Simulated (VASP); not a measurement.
# LiNbO3 (R-3) in VASP: notebook

The runs below take LiNbO3 through relaxation of shape and atoms at fixed volume, with r2SCAN.

Everything below comes from runs of VASP 6.6.1. Logs are shortened: lines on timing, memory, paths and dates and some standing lists are left out, and cuts for length are marked.

## 1. The cell of the first run

It takes space group R-3 (No. 148, trigonal). The conventional cell has a = 5.043 Å, b = 5.043 Å, c = 13.346 Å, α = 90.00°, β = 90.00°, γ = 120.00°. Li (site symmetry 3) has 6 O at 2.01 to 2.12 Å within 2.7 Å. Nb (site symmetry 3) has 6 O at 1.85 to 2.08 Å within 2.5 Å. O (site symmetry 1) has 2 Nb at 1.85 to 2.08 Å and 2 Li at 2.01 to 2.12 Å and 3 O at 2.57 to 2.66 Å within 2.7 Å.

## 2. Relaxation of shape and atoms at fixed volume, r2SCAN (9.80 Å³/atom)

POSCAR

```
LiNbO3
1.0
    2.5216083212      1.4558512430      4.4486961964
   -2.5216083212      1.4558512430      4.4486961964
    0.0000000000     -2.9117024861      4.4486961964
Li Nb O
2 2 6
Direct
    0.3572887202      0.3572887202      0.3572887202
    0.6427112798      0.6427112798      0.6427112798
    0.1417174932      0.1417174932      0.1417174932
    0.8582825068      0.8582825068      0.8582825068
    0.5599182728      0.9526556947      0.2292593876
    0.2292593876      0.5599182728      0.9526556947
    0.9526556947      0.2292593876      0.5599182728
    0.4400817272      0.0473443053      0.7707406124
    0.7707406124      0.4400817272      0.0473443053
    0.0473443053      0.7707406124      0.4400817272
```

INCAR.step1

```
SYSTEM = LiNbO3
PREC = Accurate ; ENCUT = 600
ISMEAR = 0 ; SIGMA = 0.02
LREAL = .FALSE. ; LASPH = .TRUE.
NELM = 100 ; GGA = PE
ALGO = Normal ; EDIFF = 1E-4
LWAVE = .TRUE. ; LCHARG = .FALSE.
KPAR = 4
```

INCAR.step2

```
SYSTEM = LiNbO3
PREC = Accurate ; ENCUT = 600
EDIFF = 1E-6 ; ISMEAR = 0
SIGMA = 0.02 ; LREAL = .FALSE.
LASPH = .TRUE. ; NELM = 100
ALGO = Normal ; ISIF = 4
LWAVE = .FALSE. ; LCHARG = .FALSE.
METAGGA = R2SCAN ; LMIXTAU = .TRUE.
IBRION = 2 ; NSW = 50
EDIFFG = -0.01 ; ISTART = 1
KPAR = 4
```

KPOINTS

```
regular mesh
0
G
  6 6 6
  0 0 0
```

Potentials or basis: VASP PAW PBE potentials, release 64 (Li_sv, Nb_sv, O).

Started as:

```bash
cat potpaw_PBE.64/Li_sv/POTCAR potpaw_PBE.64/Nb_sv/POTCAR potpaw_PBE.64/O/POTCAR > POTCAR
cp INCAR.step1 INCAR
mpirun -np 4 vasp_std > vasp.out
cp INCAR.step2 INCAR
mpirun -np 4 vasp_std > vasp.out
```

OUTCAR:

```text
SYSTEM = LiNbO3
   PREC = Accurate
   ENCUT = 600
   EDIFF = 1E-6
   ISMEAR = 0
   LREAL = .FALSE.
   LASPH = .TRUE.
   NELM = 100
   ISIF = 4
   METAGGA = R2SCAN
   IBRION = 2
   NSW = 50
   EDIFFG = -0.01
   ISTART = 1

 ion  position               nearest neighbor table
   1  0.357  0.357  0.357-   9 2.01  10 2.01   8 2.01   7 2.12   5 2.12   6 2.12
   2  0.643  0.643  0.643-   6 2.01   7 2.01   5 2.01  10 2.12   8 2.12   9 2.12
   3  0.142  0.142  0.142-  10 1.85   9 1.85   8 1.85   6 2.08   5 2.08   7 2.08   4 2.99   4 2.99
                             4 2.99
   4  0.858  0.858  0.858-   7 1.85   6 1.85   5 1.85   9 2.08   8 2.08  10 2.08   3 2.99   3 2.99
                             3 2.99
   5  0.560  0.953  0.229-   4 1.85   2 2.01   3 2.08   1 2.12
   6  0.229  0.560  0.953-   4 1.85   2 2.01   3 2.08   1 2.12
   7  0.953  0.229  0.560-   4 1.85   2 2.01   3 2.08   1 2.12
   8  0.440  0.047  0.771-   3 1.85   1 2.01   4 2.08   2 2.12
   9  0.771  0.440  0.047-   3 1.85   1 2.01   4 2.08   2 2.12
  10  0.047  0.771  0.440-   3 1.85   1 2.01   4 2.08   2 2.12

  LATTYP: Found a trigonal (rhomboedric) cell.
 ALAT       =     5.3168514381
 COS(alpha) =     0.5501412186

  Lattice vectors:

 A1 = (   2.5216083212,   1.4558512430,   4.4486961964)
 A2 = (  -2.5216083212,   1.4558512430,   4.4486961964)
 A3 = (   0.0000000000,  -2.9117024861,   4.4486961964)

Analysis of symmetry for initial positions (statically):
=====================================================================
 Subroutine PRICEL returns:
 Original cell was already a primitive cell.

 Routine SETGRP: Setting up the symmetry group for a
 trigonal (rhombohedral) supercell.

 Subroutine GETGRP returns: Found  6 space group operations
 (whereof  6 operations were pure point group operations)
 out of a pool of 12 trial point group operations.

The static configuration has the point symmetry S_6 .

Analysis of symmetry for dynamics (positions and initial velocities):
=====================================================================
 Subroutine PRICEL returns:
 Original cell was already a primitive cell.

 Routine SETGRP: Setting up the symmetry group for a
 trigonal (rhombohedral) supercell.

 Subroutine GETGRP returns: Found  6 space group operations
 (whereof  6 operations were pure point group operations)
 out of a pool of 12 trial point group operations.

The dynamic configuration has the point symmetry S_6 .

 Subroutine INISYM returns: Found  6 space group operations
 (whereof  6 operations are pure point group operations),
 and found     1 'primitive' translations
[... 134 lines left out ...]
  Thomas-Fermi vector in A             =   2.567121
   LORBIT       =      0    0 simple, 1 ext, 2 COOP (PROOUT), +10 PAW based schemes
   METAGGA = R2SCAN    functional components
   LHFCALC =     F    Hartree Fock is set to
   AEXX    =    0.0000 exact exchange contribution
   IVDW    =     0    specifies the selected vdW correction
   LEPSILON=     F    determine dielectric tensor
   LRPA    =     F    only Hartree local field effects (RPA)
 conjugate gradient relaxation of ions
 non-spin polarized calculation
 Gauss-broadening in eV      SIGMA  =   0.02
  energy-cutoff  :      600.00
  volume of cell :       97.99
 maximum number of plane-waves:      3286
   NGX = 21   NGY = 21   NGZ = 21

--------------------------------------- Ionic step        1  -------------------------------------------

 number of electron      68.0000010 magnetization

 Free energy of the ion-electron system (eV)
  ---------------------------------------------------
  ext. energy  EPLUGINS =         0.00000000
  ---------------------------------------------------
  free energy    TOTEN  =      -117.72793290 eV

  energy without entropy =     -117.72793290  energy(sigma->0) =     -117.72793290

------------------------ aborting loop because EDIFF is reached ----------------------------------------

  FORCE on cell =-STRESS in cart. coord.  units (eV):
  Direction    XX          YY          ZZ          XY          YZ          ZX
  --------------------------------------------------------------------------------------
  -------------------------------------------------------------------------------------
  Total       12.1427424     12.1427424     10.4015011     -0.0000007     -0.0000000      0.0000000
  in kB      198.5403280    198.5403280    170.0701015     -0.0000121     -0.0000000      0.0000000
  external PRESSURE =     189.0502525 kB  Pullay stress =       0.0000000 kB
[... 113 lines left out ...]
  FREE ENERGIE OF THE ION-ELECTRON SYSTEM (eV)
  ---------------------------------------------------
  free  energy   TOTEN  =      -117.7709800773 eV

  energy  without entropy=     -117.7709800773  energy(sigma->0) =     -117.77098008

[... ionic steps 4 to 11 ...]

--------------------------------------- Ionic step       12  -------------------------------------------

 number of electron      68.0000015 magnetization

------------------------ aborting loop because EDIFF is reached ----------------------------------------
[... 83 lines left out ...]
--------------------------------------- Ionic step       14  -------------------------------------------

 number of electron      68.0000015 magnetization

 Free energy of the ion-electron system (eV)
  ---------------------------------------------------
  ext. energy  EPLUGINS =         0.00000000
  ---------------------------------------------------
  free energy    TOTEN  =      -117.77672882 eV

  energy without entropy =     -117.77672882  energy(sigma->0) =     -117.77672882

 E-fermi :   3.9230     XC(G=0): -11.9423

 val. band max:        3.8343296427   @ k =   0.3333   0.3333   0.0000
 cond. band min:       8.1692557716   @ k =   0.5000  -0.0000  -0.1667
 fundamental gap:      4.3349261289
 Fermi energy:         3.9229691260

 k-point     1 :       0.0000    0.0000    0.0000
  band No.  band energies     occupation
      1     -51.7938      2.00000
      2     -51.6742      2.00000
      3     -39.3476      2.00000
      4     -39.3306      2.00000
      5     -27.6849      2.00000
      6     -27.6849      2.00000
[... 1021 lines left out ...]
     39       9.6948      0.00000
     40       9.8924      0.00000

 [... further k-points ...]

------------------------ aborting loop because EDIFF is reached ----------------------------------------

  FORCE on cell =-STRESS in cart. coord.  units (eV):
  Direction    XX          YY          ZZ          XY          YZ          ZX
  --------------------------------------------------------------------------------------
  -------------------------------------------------------------------------------------
  Total        8.8185863      8.8185863      8.8429205     -0.0000008     -0.0000000     -0.0000000
  in kB      144.1885989    144.1885989    144.5864763     -0.0000124     -0.0000000     -0.0000000
  external PRESSURE =     144.3212247 kB  Pullay stress =       0.0000000 kB
[... 25 lines left out ...]
  FREE ENERGIE OF THE ION-ELECTRON SYSTEM (eV)
  ---------------------------------------------------
  free  energy   TOTEN  =      -117.7767288208 eV

  energy  without entropy=     -117.7767288208  energy(sigma->0) =     -117.77672882

 reached required accuracy - stopping structural energy minimisation
```

OUTCAR.step1:

```text
SYSTEM = LiNbO3
   PREC = Accurate
   ENCUT = 600
   ISMEAR = 0
   LREAL = .FALSE.
   LASPH = .TRUE.
[... 1287 lines left out ...]
      0.99033     -1.53455      5.59720         0.127678      0.616588     -0.604741
      0.83379      1.62492      5.59720        -0.597820     -0.197722     -0.604741
     -1.82412     -0.09038      5.59720         0.470142     -0.418866     -0.604741
 -----------------------------------------------------------------------------------
    total drift:                               -0.000000      0.000000     -0.000000

  FREE ENERGIE OF THE ION-ELECTRON SYSTEM (eV)
  ---------------------------------------------------
  free  energy   TOTEN  =       -78.9885478117 eV

  energy  without entropy=      -78.9885478117  energy(sigma->0) =      -78.98854781
```

Run time: 20 min. Hardware: 4 MPI ranks of Intel Xeon Platinum 8488C (Sapphire Rapids), shared host; peak memory 0.39 GiB.

What came out:

| Quantity | Value |
| --- | --- |
| Free energy | -117.7767 eV |
| Energy gained by relaxing | 4.9 meV/atom |
| Ionic steps | 14 |
| Pressure after relaxing | 14.4 GPa |
| Largest force after relaxing | 0.008 eV/Å |
| Band gap on the k mesh | 4.33 eV (least direct gap 4.36 eV) |

Forces on the atoms (eV/Å):
```
Li   0.000  0.000 -0.006
Li   0.000  0.000  0.006
Nb   0.000  0.000  0.002
Nb   0.000  0.000 -0.002
O   -0.002 -0.003  0.007
O    0.004 -0.001  0.007
O   -0.001  0.004  0.007
O    0.002  0.003 -0.007
O   -0.004  0.001 -0.007
O    0.001 -0.004 -0.007
```

The path:
```csv
step,energy change (eV),largest force (eV/Å),pressure (GPa),volume (Å³)
1,0.0000,0.6950,18.91,97.99
2,-0.0214,0.5048,12.25,97.99
3,-0.0430,0.2180,14.93,97.99
4,-0.0478,0.0632,14.56,97.99
5,-0.0481,0.0294,14.43,97.99
6,-0.0483,0.0192,14.45,97.99
7,-0.0484,0.0188,14.47,97.99
8,-0.0485,0.0247,14.39,97.99
9,-0.0486,0.0281,14.29,97.99
10,-0.0486,0.0253,14.30,97.99
11,-0.0487,0.0168,14.33,97.99
12,-0.0487,0.0146,14.36,97.99
13,-0.0488,0.0136,14.46,97.99
14,-0.0488,0.0085,14.43,97.99
```

Final structure:
```xyz
10
Lattice="2.5294 1.4603 4.4214 -2.5294 1.4603 4.4214 0.0000 -2.9207 4.4214" Properties=species:S:1:pos:R:3 pbc="T T T"
Li    0.0000    0.0000    4.7268
Li    0.0000    0.0000    8.5375
Nb    0.0000    0.0000    1.8672
Nb    0.0000    0.0000   11.3971
O    -0.9932    1.5209    7.7134
O    -0.8206   -1.6206    7.7134
O     1.8137    0.0996    7.7134
O     0.9932   -1.5209    5.5509
O     0.8206    1.6206    5.5509
O    -1.8137   -0.0996    5.5509
```

Caveat: the cutoff is under 1.25 times the usual one of these potentials, so pressure, stress and relaxed cells hold a basis-set (Pulay) error; the PAW data sets were made with another functional, which shifts forces and pressure a little. A k mesh can miss the band edges.

## 3. Relaxation of shape and atoms at fixed volume, r2SCAN (10.80 Å³/atom)

This run uses another cell than the first one, of 10.80 Å³/atom.

POSCAR

```
LiNbO3
1.0
    2.5781951664      1.4885216734      4.6907845809
   -2.5781951664      1.4885216734      4.6907845809
    0.0000000000     -2.9770433467      4.6907845809
Li Nb O
2 2 6
Direct
    0.3566782487      0.3566782487      0.3566782487
    0.6433217513      0.6433217513      0.6433217513
    0.1437774333      0.1437774333      0.1437774333
    0.8562225667      0.8562225667      0.8562225667
    0.5616877428      0.9560357580      0.2155917222
    0.2155917222      0.5616877428      0.9560357580
    0.9560357580      0.2155917222      0.5616877428
    0.4383122572      0.0439642420      0.7844082778
    0.7844082778      0.4383122572      0.0439642420
    0.0439642420      0.7844082778      0.4383122572
```

INCAR.step1

```
PREC = Accurate
ENCUT = 600
ISMEAR = 0
SIGMA = 0.02
LREAL = F
LASPH = T
NELM = 60
GGA = PE
ALGO = Normal
EDIFF = 1E-4
LWAVE = T
LCHARG = F
KPAR = 4
```

INCAR.step2

```
PREC = Accurate
ENCUT = 600
EDIFF = 1E-6
ISMEAR = 0
SIGMA = 0.02
LREAL = F
LASPH = T
NELM = 60
ALGO = Normal
ISIF = 4
LWAVE = F
LCHARG = F
METAGGA = R2SCAN
LMIXTAU = T
IBRION = 2
NSW = 50
EDIFFG = -0.01
ISTART = 1
KPAR = 4
```

KPOINTS

```
Automatic mesh
0
Gamma
  6 6 6
```

Potentials or basis: VASP PAW PBE potentials, release 64 (Li_sv, Nb_sv, O).

Started as:

```bash
cat potpaw_PBE.64/Li_sv/POTCAR potpaw_PBE.64/Nb_sv/POTCAR potpaw_PBE.64/O/POTCAR > POTCAR
cp INCAR.step1 INCAR
mpirun -np 4 vasp_std > vasp.out
cp INCAR.step2 INCAR
mpirun -np 4 vasp_std > vasp.out
```

Run time: 32 min. Hardware: 4 MPI ranks of Oxide Virtual Turin-like, shared host; peak memory 0.46 GiB.

The run converged. Its results:

```
Free energy                  : -118.2888 eV
Energy gained by relaxing    : 4.5 meV/atom
Ionic steps                  : 7
Pressure after relaxing      : 2.1 GPa
Largest force after relaxing : 0.009 eV/Å
Band gap on the k mesh       : 4.41 eV
```

Forces in eV/Å, atoms in the order of the input:
```
Li   0.000  0.000  0.002
Li   0.000  0.000 -0.002
Nb   0.000  0.000  0.000
Nb   0.000  0.000  0.000
O   -0.001 -0.009  0.002
O    0.008  0.003  0.002
O   -0.007  0.005  0.002
O    0.001  0.009 -0.002
O   -0.008 -0.003 -0.002
O    0.007 -0.005 -0.002
```

Step by step:
| step | energy change (eV) | largest force (eV/Å) | pressure (GPa) | volume (Å³) |
| --- | --- | --- | --- | --- |
| 1 | 0.0000 | 0.6340 | 6.16 | 108.01 |
| 2 | -0.0264 | 0.3787 | 0.66 | 108.01 |
| 3 | -0.0392 | 0.1893 | 2.60 | 108.01 |
| 4 | -0.0439 | 0.0819 | 2.28 | 108.01 |
| 5 | -0.0448 | 0.0157 | 2.09 | 108.01 |
| 6 | -0.0448 | 0.0123 | 2.08 | 108.01 |
| 7 | -0.0448 | 0.0089 | 2.15 | 108.01 |

Final structure:
```yaml
crystal:
  lattice:
    - [2.58758, 1.49394, 4.65683]
    - [-2.58758, 1.49394, 4.65683]
    - [0.00000, -2.98788, 4.65683]
  atoms:
    - { symbol: Li, position: [0.35667, 0.35667, 0.35667] }
    - { symbol: Li, position: [0.64333, 0.64333, 0.64333] }
    - { symbol: Nb, position: [0.14313, 0.14313, 0.14313] }
    - { symbol: Nb, position: [0.85687, 0.85687, 0.85687] }
    - { symbol: O, position: [0.56138, 0.95502, 0.22018] }
    - { symbol: O, position: [0.22018, 0.56138, 0.95502] }
    - { symbol: O, position: [0.95502, 0.22018, 0.56138] }
    - { symbol: O, position: [0.43862, 0.04498, 0.77982] }
    - { symbol: O, position: [0.77982, 0.43862, 0.04498] }
    - { symbol: O, position: [0.04498, 0.77982, 0.43862] }
```

Levels at points of the mesh, in eV from the valence-band top:
```csv
k point,band 32,band 33,band 34,band 35,band 36,band 37
"(0.00, 0.00, 0.00)",-0.30,-0.23,-0.23,4.82,5.21,5.33
"(0.50, 0.00, 0.00)",-0.24,-0.18,-0.14,4.45,4.51,5.26
"(0.50, 0.50, 0.00)",-0.31,-0.21,-0.07,4.41,4.93,5.25
"(0.50, 0.50, 0.50)",-0.38,-0.31,-0.31,4.81,5.34,5.34
```

Caveat: the cutoff is under 1.25 times the usual one of these potentials, so pressure, stress and relaxed cells hold a basis-set (Pulay) error; the PAW data sets were made with another functional, which shifts forces and pressure a little. A k mesh can miss the band edges.
